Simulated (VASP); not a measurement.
# Si12O23 (a cell with a defect) in VASP: single point with PBE

Aim: the single point of Si12O23 (a cell with a defect) with PBE.

Program: VASP 6.6.1. These are calculated values, not measurements. Logs are shortened: lines on timing, memory, paths and dates and some standing lists are left out, and cuts for length are marked.

## 1. The cell of the first run

The cell holds a defect, 35 atoms: a = 7.567 Å, b = 7.567 Å, c = 8.843 Å, α = 90.00°, β = 90.00°, γ = 95.14°.

## 2. Single point, PBE (atoms taken out, then relaxed in part)

INCAR reads:

```
SYSTEM = Si12O23
PREC = Accurate
ENCUT = 520
EDIFF = 1E-6
ISMEAR = 0
SIGMA = 0.01
LREAL = Auto
LASPH = .TRUE.
NELM = 80
ALGO = Normal
ISIF = 2
LWAVE = .FALSE.
LCHARG = .TRUE.
GGA = PE
LELF = .TRUE.
LVHAR = .TRUE.
NBANDS = 116
```

KPOINTS reads:

```
Automatic mesh
0
Gamma
  2 2 2
  0.5 0.5 0.5
```

POSCAR reads:

```
Si12O23
1.0
    5.1053795026      0.0000000000      5.5850507228
    5.1053795026      0.0000000000     -5.5850507228
    0.0000000000      8.8427766904      0.0000000000
Si O
12 23
Direct
    0.6737110642      0.0359058403      0.2594214490
    0.2129821089      0.5414117797      0.2486206415
    0.9662572546      0.2873603412      0.7515848439
    0.4492433905      0.7922429529      0.7484804450
    0.3262889358      0.9640941597      0.2594214490
    0.7870178911      0.4585882203      0.2486206415
    0.5507566095      0.2077570471      0.7484804450
    0.0337427454      0.7126396588      0.7515848439
    0.7373191670      0.7492990634     -0.0001874675
    0.2626808330      0.2507009366     -0.0001874675
    0.0000000000      0.0000000000      0.4941905869
    0.5000000000      0.5000000000      0.4967213644
    0.0000000000      0.5000000000      0.2812339493
    0.7587319333      0.2390619370      0.7948818720
    0.2412680667      0.7609380630      0.7948818720
    0.3214356449      0.4712834175      0.3931427552
    0.8155282798      0.9907820907      0.3942586059
    0.5636743337      0.7311033707      0.8911103923
    0.0844774787      0.2288997839      0.8947306401
    0.1844717202      0.0092179093      0.3942586059
    0.6785643551      0.5287165825      0.3931427552
    0.4363256663      0.2688966293      0.8911103923
    0.9155225213      0.7711002161      0.8947306401
    0.2780430541      0.7514170248      0.2211891037
    0.7219569459      0.2485829752      0.2211891037
    0.5000000000      1.0000000000      0.7068777475
    0.0000000000      0.5000000000      0.7182908679
    0.7269971318      0.9212447503      0.1101627905
    0.2628312483      0.4323550497      0.0982571063
    0.0144854740      0.1782175986      0.6000920495
    0.4914116310      0.6769310895      0.5996074028
    0.2730028682      0.0787552497      0.1101627905
    0.7371687517      0.5676449503      0.0982571063
    0.5085883690      0.3230689105      0.5996074028
    0.9855145260      0.8217824014      0.6000920495
```

Potentials or basis: VASP PAW PBE potentials, release 64 (Si, O).

Run with:

```
> cat potpaw_PBE.64/Si/POTCAR potpaw_PBE.64/O/POTCAR > POTCAR
> mpirun -np 1 vasp_std > vasp.out
```

OUTCAR:

```text
SYSTEM = Si12O23
   PREC = Accurate
   ENCUT = 520
   EDIFF = 1E-6
   ISMEAR = 0
   LREAL = Auto
   LASPH = .TRUE.
   NELM = 80
   ISIF = 2
   GGA = PE

 ion  position               nearest neighbor table
   1  0.674  0.036  0.259-  28 1.65  25 1.65  17 1.66   5 2.64
   2  0.213  0.541  0.249-  29 1.63  16 1.63  24 1.64  13 1.64  12 3.12
   3  0.966  0.287  0.752-  14 1.63  30 1.63  27 1.63  19 1.63   7 3.15
   4  0.449  0.792  0.748-  18 1.62  15 1.62  31 1.63  26 1.63   8 3.15
   5  0.326  0.964  0.259-  32 1.65  24 1.65  20 1.66   1 2.64
   6  0.787  0.459  0.249-  33 1.63  21 1.63  25 1.64  13 1.64  12 3.12
   7  0.551  0.208  0.748-  22 1.62  14 1.62  34 1.63  26 1.63   3 3.15
   8  0.034  0.713  0.752-  15 1.63  35 1.63  27 1.63  23 1.63   4 3.15
   9  0.737  0.749  1.000-  18 1.62  33 1.63  23 1.63  28 1.63
  10  0.263  0.251  1.000-  22 1.62  29 1.63  19 1.63  32 1.63
  11  0.000  0.000  0.494-  30 1.64  35 1.64  17 1.65  20 1.65
  12  0.500  0.500  0.497-  31 1.62  34 1.62  16 1.63  21 1.63   2 3.12   6 3.12
  13  0.000  0.500  0.281-   2 1.64   6 1.64
  14  0.759  0.239  0.795-   7 1.62   3 1.63
  15  0.241  0.761  0.795-   4 1.62   8 1.63
  16  0.321  0.471  0.393-  12 1.63   2 1.63
  17  0.816  0.991  0.394-  11 1.65   1 1.66
  18  0.564  0.731  0.891-   4 1.62   9 1.62
[... 15 lines left out ...]
  34  0.509  0.323  0.600-  12 1.62   7 1.63
  35  0.986  0.822  0.600-   8 1.63  11 1.64

  LATTYP: Found a base centered orthorhombic cell.
 ALAT       =    10.2107590052
 B/A-ratio  =     1.0939540773
 C/A-ratio  =     0.8660254038

  Lattice vectors:

 A1 = (   5.1053795026,   0.0000000000,   5.5850507228)
 A2 = (   5.1053795026,   0.0000000000,  -5.5850507228)
 A3 = (   0.0000000000,   8.8427766904,   0.0000000000)

Analysis of symmetry for initial positions (statically):
=====================================================================
 Subroutine PRICEL returns:
 Original cell was already a primitive cell.

 Routine SETGRP: Setting up the symmetry group for a
 base centered orthorhombic supercell.

 Subroutine GETGRP returns: Found  2 space group operations
 (whereof  2 operations were pure point group operations)
 out of a pool of  8 trial point group operations.

The static configuration has the point symmetry C_2 .

Analysis of symmetry for dynamics (positions and initial velocities):
=====================================================================
 Subroutine PRICEL returns:
 Original cell was already a primitive cell.

 Routine SETGRP: Setting up the symmetry group for a
 base centered orthorhombic supercell.

 Subroutine GETGRP returns: Found  2 space group operations
 (whereof  2 operations were pure point group operations)
 out of a pool of  8 trial point group operations.

The dynamic configuration has the point symmetry C_2 .

 Subroutine INISYM returns: Found  2 space group operations
 (whereof  2 operations are pure point group operations),
 and found     1 'primitive' translations

----------------------------------------------------------------------------------------

                                     Primitive cell

  volume of cell :     504.2824

  direct lattice vectors                    reciprocal lattice vectors
     5.105379503  0.000000000  5.585050723     0.097935912  0.000000000  0.089524702
     5.105379503  0.000000000 -5.585050723     0.097935912  0.000000000 -0.089524702
     0.000000000  8.842776690  0.000000000     0.000000000  0.113086651  0.000000000

  length of vectors
     7.566881223  7.566881223  8.842776690     0.132688037  0.132688037  0.113086651

  position of ions in fractional coordinates (direct lattice)
     0.673711064  0.035905840  0.259421449
     0.212982109  0.541411780  0.248620641
     0.966257255  0.287360341  0.751584844
     0.449243391  0.792242953  0.748480445
     0.326288936  0.964094160  0.259421449
     0.787017891  0.458588220  0.248620641
[... 27 lines left out ...]
     0.508588369  0.323068910  0.599607403
     0.985514526  0.821782401  0.600092049

  ion indices of the primitive-cell ions
   primitive index   ion index
                 1           1
                 2           2
                 3           3
                 4           4
                 5           5
                 6           6
[... 27 lines left out ...]
                34          34
                35          35

----------------------------------------------------------------------------------------

 KPOINTS: Automatic mesh

Automatic generation of k-mesh.
 Grid dimensions read from file:
 generate k-points for:    2    2    2

 Generating k-lattice:

  Cartesian coordinates                     Fractional coordinates (reciprocal lattice)
     0.048967956  0.000000000  0.044762351     0.500000000  0.000000000  0.000000000
     0.048967956  0.000000000 -0.044762351     0.000000000  0.500000000  0.000000000
     0.000000000  0.056543325  0.000000000     0.000000000  0.000000000  0.500000000

  Length of vectors
     0.066344019  0.066344019  0.056543325

  Shift w.r.t. Gamma in fractional coordinates (k-lattice)
     0.500000000  0.500000000  0.500000000

 Subroutine IBZKPT returns following result:
 ===========================================

 Found      2 irreducible k-points:

 Following reciprocal coordinates:
            Coordinates               Weight
  0.250000  0.250000  0.250000      4.000000
 -0.250000  0.250000  0.250000      4.000000
   k-points           NKPTS =      2   k-points in BZ     NKDIM =      2   number of bands    NBANDS=    116
   number of dos      NEDOS =    301   number of ions     NIONS =     35
   total plane-waves  NPLWV = 219520
   dimension x,y,z NGX =    56 NGY =   56 NGZ =   70
   dimension x,y,z NGXF=   112 NGYF=  112 NGZF=  140
   ions per type =              12  23
   NGX,Y,Z   is equivalent  to a cutoff of  12.30, 12.30, 13.16 a.u.
   NGXF,Y,Z  is equivalent  to a cutoff of  24.61, 24.61, 26.32 a.u.
 SYSTEM =  Si12O23
   PREC   = accura    normal or accurate (medium, high low for compatibility)
   ISTART =      0    job   : 0-new  1-cont  2-samecut
   ICHARG =      2    charge: 1-file 2-atom 10-const
   ISPIN  =      1    spin polarized calculation?
   LNONCOLLINEAR =      F non collinear calculations
   LSORBIT =      F    spin-orbit coupling
   LASPH  =      T    aspherical Exc in radial PAW
   ENCUT  =  520.0 eV  38.22 Ry    6.18 a.u.  14.07 14.07 16.44*2*pi/ulx,y,z
   NELM   =     80;   NELMIN=  2; NELMDL= -5     # of ELM steps
   EDIFF  = 0.1E-05   stopping-criterion for ELM
   LREAL  =      T    real-space projection
   EDIFFG = 0.1E-04   stopping-criterion for IOM
   NSW    =      0    number of steps for IOM
   IBRION =     -1    ionic relax: 0-MD 1-quasi-New 2-CG
   NFREE  =      0    steps in history (QN), initial steepest desc. (CG)
   ISIF   =      2    stress and relaxation
   ISYM   =      2    0-nonsym 1-usesym 2-fastsym
   POTIM  = 0.5000    time-step for ionic-motion
   TEBEG  =    0.0;   TEEND  =   0.0 temperature during run
   PSTRESS=    0.0 pullay stress
   NELECT =     186.0000    total number of electrons
   NUPDOWN=      -1.0000    fix difference up-down
   EMIN   =  10.00;   EMAX   =-10.00  energy-range for DOS
   EFERMI =   0.00;   METHOD = LEGACY
   ISMEAR =     0;   SIGMA  =   0.01  broadening in eV -4-tet -1-fermi 0-gaus
   EFERMI_NEDOS =   21; number of points for ismear=-14 and -15
   IALGO  =     38    algorithm
   IMIX   =      4    mixing-type and parameters
     AMIX     =   0.40;   BMIX     =  1.00
     AMIX_MAG =   1.60;   BMIX_MAG =  1.00
  volume/ion in A,a.u.               =      14.41        97.23
  Fermi-wavevector in a.u.,A,eV,Ry     =   1.174053  2.218639 18.754292  1.378402
  Thomas-Fermi vector in A             =   2.310457
   LORBIT       =      0    0 simple, 1 ext, 2 COOP (PROOUT), +10 PAW based schemes
   GGA     = PE    functional components
   LHFCALC =     F    Hartree Fock is set to
   AEXX    =    0.0000 exact exchange contribution
   IVDW    =     0    specifies the selected vdW correction
   LEPSILON=     F    determine dielectric tensor
   LRPA    =     F    only Hartree local field effects (RPA)
 non-spin polarized calculation
 Gauss-broadening in eV      SIGMA  =   0.01
  energy-cutoff  :      520.00
  volume of cell :      504.28
 maximum number of plane-waves:     13583
   NGX = 29   NGY = 29   NGZ = 33

 number of electron     185.9999957 magnetization

 Free energy of the ion-electron system (eV)
  ---------------------------------------------------
  ext. energy  EPLUGINS =         0.00000000
  ---------------------------------------------------
  free energy    TOTEN  =      -273.98948220 eV

  energy without entropy =     -273.98948220  energy(sigma->0) =     -273.98948220

 E-fermi :   0.7623     XC(G=0):  -8.5520

 val. band max:        0.7050687102   @ k =   0.2500   0.2500   0.2500
 cond. band min:       6.0072560382   @ k =   0.2500   0.2500   0.2500
 fundamental gap:      5.3021873280
 Fermi energy:         0.7623071357

 k-point     1 :       0.2500    0.2500    0.2500
  band No.  band energies     occupation
      1     -18.7661      2.00000
      2     -18.5200      2.00000
      3     -18.4704      2.00000
      4     -18.3988      2.00000
      5     -18.2123      2.00000
      6     -18.0260      2.00000
[... 97 lines left out ...]
    104       9.2073      0.00000
    105       9.2944      0.00000

 k-point     2 :      -0.2500    0.2500    0.2500
  band No.  band energies     occupation
      1     -18.7761      2.00000
      2     -18.5382      2.00000
      3     -18.4783      2.00000
      4     -18.3746      2.00000
      5     -18.0811      2.00000
      6     -18.0468      2.00000
[... 97 lines left out ...]
    104       9.1479      0.00000
    105       9.2319      0.00000
 [bands above 105 left out]

------------------------ aborting loop because EDIFF is reached ----------------------------------------

  FORCE on cell =-STRESS in cart. coord.  units (eV):
  Direction    XX          YY          ZZ          XY          YZ          ZX
  --------------------------------------------------------------------------------------
  -------------------------------------------------------------------------------------
  Total      -13.6752947     -6.1312741    -10.1569826      0.0000000      0.0000000     -2.6631691
  in kB      -43.4483683    -19.4799352    -32.2701872      0.0000000      0.0000000     -8.4612694
  external PRESSURE =     -31.7328302 kB  Pullay stress =       0.0000000 kB

 VOLUME and BASIS-vectors are now :
 -----------------------------------------------------------------------------
  energy-cutoff  :      520.00
  volume of cell :      504.28
      direct lattice vectors                 reciprocal lattice vectors
     5.105379503  0.000000000  5.585050723     0.097935912  0.000000000  0.089524702
     5.105379503  0.000000000 -5.585050723     0.097935912  0.000000000 -0.089524702
     0.000000000  8.842776690  0.000000000     0.000000000  0.113086651  0.000000000

 POSITION                                       TOTAL-FORCE (eV/Angst)
 -----------------------------------------------------------------------------------
      3.62286      2.29401      3.56217        -0.038015      0.004972     -0.018821
      3.85147      2.19850     -1.83430        -0.008269     -0.003490     -0.012976
      6.40019      6.64610      3.79167         0.004003     -0.000746      0.000674
      6.33826      6.61865     -1.91567        -0.003907      0.004026      0.002136
      6.58790      2.29401     -3.56217         0.038015      0.004972      0.018821
      6.35929      2.19850      1.83430         0.008269     -0.003490      0.012976
[... 27 lines left out ...]
      4.24593      5.30219      1.03614         0.017703      0.002140      0.004453
      9.22694      5.30648      0.91445         0.009779      0.004227      0.014416
 -----------------------------------------------------------------------------------
    total drift:                               -0.000001      0.005373     -0.000000

  FREE ENERGIE OF THE ION-ELECTRON SYSTEM (eV)
  ---------------------------------------------------
  free  energy   TOTEN  =      -273.9894822025 eV

  energy  without entropy=     -273.9894822025  energy(sigma->0) =     -273.98948220
```

It took 6.9 min on 1 thread of AMD EPYC 7R43 (Zen 3), shared host; peak memory 0.44 GiB.

What came out:

| Quantity | Value |
| --- | --- |
| Free energy | -273.9895 eV |
| Pressure | -3.2 GPa |
| Largest force | 0.043 eV/Å |
| Band gap on the k mesh | 5.30 eV |

Forces in eV/Å, atoms in the order of the input:
```
Si  -0.038  0.005 -0.019
Si  -0.008 -0.003 -0.013
Si   0.004 -0.001  0.001
Si  -0.004  0.004  0.002
Si   0.038  0.005  0.019
Si   0.008 -0.003  0.013
Si   0.004  0.004 -0.002
Si  -0.004 -0.001 -0.001
Si  -0.003  0.008  0.002
Si   0.003  0.008 -0.002
Si   0.000  0.004  0.000
Si   0.000  0.004  0.000
O    0.000 -0.013  0.000
O    0.000 -0.014  0.001
O    0.000 -0.014 -0.001
O    0.011 -0.002  0.002
O   -0.001 -0.005 -0.007
O    0.012 -0.009 -0.001
O    0.004 -0.006  0.002
O    0.001 -0.005  0.007
O   -0.011 -0.002 -0.002
O   -0.012 -0.009  0.001
O   -0.004 -0.006 -0.002
O   -0.004  0.015  0.008
O    0.004  0.015 -0.008
O    0.000  0.011  0.000
O    0.000  0.015  0.000
O   -0.020 -0.004 -0.004
O   -0.019 -0.005  0.002
O   -0.010  0.004 -0.014
O   -0.018  0.002 -0.004
O    0.020 -0.004  0.004
O    0.019 -0.005 -0.002
O    0.018  0.002  0.004
O    0.010  0.004  0.014
```

Stress tensor (GPa, compression positive):
```
-4.34  0.00 -0.85
 0.00 -1.95  0.00
-0.85  0.00 -3.23
```

Levels at points of the mesh, in eV from the valence-band top:
```tsv
k point	band 90	band 91	band 92	band 93	band 94	band 95	band 96	band 97
(0.25, 0.25, 0.25)	-0.63	-0.57	-0.49	0.00	5.30	5.92	6.15	6.62
```

Caveat: the cell differs from its parent crystal (atoms taken out, then relaxed in part).
